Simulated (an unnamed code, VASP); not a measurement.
## One calculation of GeSb4Te4, two programs

The input INCAR:

```
SYSTEM = GeSb4Te4
PREC = Accurate ; ENCUT = 520
EDIFF = 1E-7 ; ISMEAR = 0
SIGMA = 0.15 ; LREAL = .False.
LASPH = .True. ; NELM = 60
ALGO = Normal ; ISIF = 2
LWAVE = .False. ; LCHARG = .True.
GGA = PS ; LELF = .True.
LVHAR = .True. ; NBANDS = 39
```

Contents of KPOINTS:

```
Automatic mesh
0
Gamma
  11 11 3
  0 0 0
```

Contents of POSCAR:

```
GeSb4Te4
1.0
   -4.2666098041      0.0000000000      0.0000000000
   -2.1333049021     -3.6949924784      0.0000000000
   -4.2668231346     -2.4634514853     17.0067078253
Ge Sb Te
1 4 4
Direct
   -0.4108872100     -0.4108872100      0.6163000000
    0.2252190610      0.2252190610      0.1621633004
    0.6197065190      0.6197065190      0.0704366996
    0.3975485435      0.3975485435      0.4036570019
   -0.2193229635     -0.2193229635      0.8289429981
   -0.0130313980     -0.0130313980      0.5195211210
    0.1912569780      0.1912569780      0.7130788790
   -0.2020397039     -0.2020397039      0.3030444036
   -0.6197347161     -0.6197347161      0.9295555964
```

Input for the unnamed code:

```yaml
crystal:
  lattice:
    - [-4.2666098041, 0.0, 0.0]
    - [-2.1333049021, -3.6949924784, 0.0]
    - [-4.2668231346, -2.4634514853, 17.0067078253]
  atoms:
    - { symbol: Ge, position: [-0.41088721, -0.41088721, 0.6163] }
    - { symbol: Sb, position: [0.225219061, 0.225219061, 0.1621633004] }
    - { symbol: Sb, position: [0.619706519, 0.619706519, 0.0704366996] }
    - { symbol: Sb, position: [0.3975485435, 0.3975485435, 0.4036570019] }
    - { symbol: Sb, position: [-0.2193229635, -0.2193229635, 0.8289429981] }
    - { symbol: Te, position: [-0.013031398, -0.013031398, 0.519521121] }
    - { symbol: Te, position: [0.191256978, 0.191256978, 0.713078879] }
    - { symbol: Te, position: [-0.2020397039, -0.2020397039, 0.3030444036] }
    - { symbol: Te, position: [-0.6197347161, -0.6197347161, 0.9295555964] }
basis:
  ecutwfc: 420
kpoints:
  mp_grid: { grid: [11, 11, 3] }
hamiltonian:
  xc: pbesol
scf:
  occupations: { method: gaussian, width: 0.15 }
output:
  forces: true
  stress: true
  eigenvalues: true
  write_density: true
  write_potential: true
  elf: true
  volumetric_format: npy
```

Alike in both runs: task single point; functional PBEsol; k mesh 11 × 11 × 3; occupations gaussian, width 0.15 eV; no spin polarisation.

```csv
,VASP,unnamed code
version,VASP 6.6.1,unnamed code
potentials or method,"VASP PAW PBE potentials, release 64 (Ge_d, Sb, Te)","scalar-relativistic, plane waves, PAW"
plane-wave cutoff (eV),520,420
valence electrons in the cell,58,138
```

|  | VASP | unnamed code | unnamed code less VASP |
| --- | --- | --- | --- |
| gap on the k mesh at the Fermi level (eV) | none | none | - |
| pressure (GPa) | 0.4 | 0.3 | -0.10 |
| traceless stress, the component that is largest in VASP (GPa) | 1.08 | 1.08 | -0.002 |
| rms of the force components (eV/Å) | 0.136 | 0.134 | -0.0023 |

VASP's potentials were made for PBE, not for PBEsol. Atom by atom the forces differ by 0.023 eV/Å (rms over components). A gap of «none» marks a metal or a gap that the smearing closes. With one functional, cell and mesh, what is left measures potentials, basis and numerics. VASP's potentials hold 58 valence electrons a cell and the unnamed code's 138, so a difference there can come from the potentials and not from the codes.

Neither program's run includes spin-orbit coupling.

Time and hardware:

- unnamed code: 154 s of wall time on 2 threads of an Intel Xeon Platinum 8488C (Sapphire Rapids), started by `dft run input.yaml --threads 2 --pin off --max-ram 5120MiB --backend cpu --events-out ev --progress --plain --runs-dir out`.

Each run was timed once on a host shared with other jobs, which can slow it. A time includes anything else that the run computed. The unnamed code was a development build.
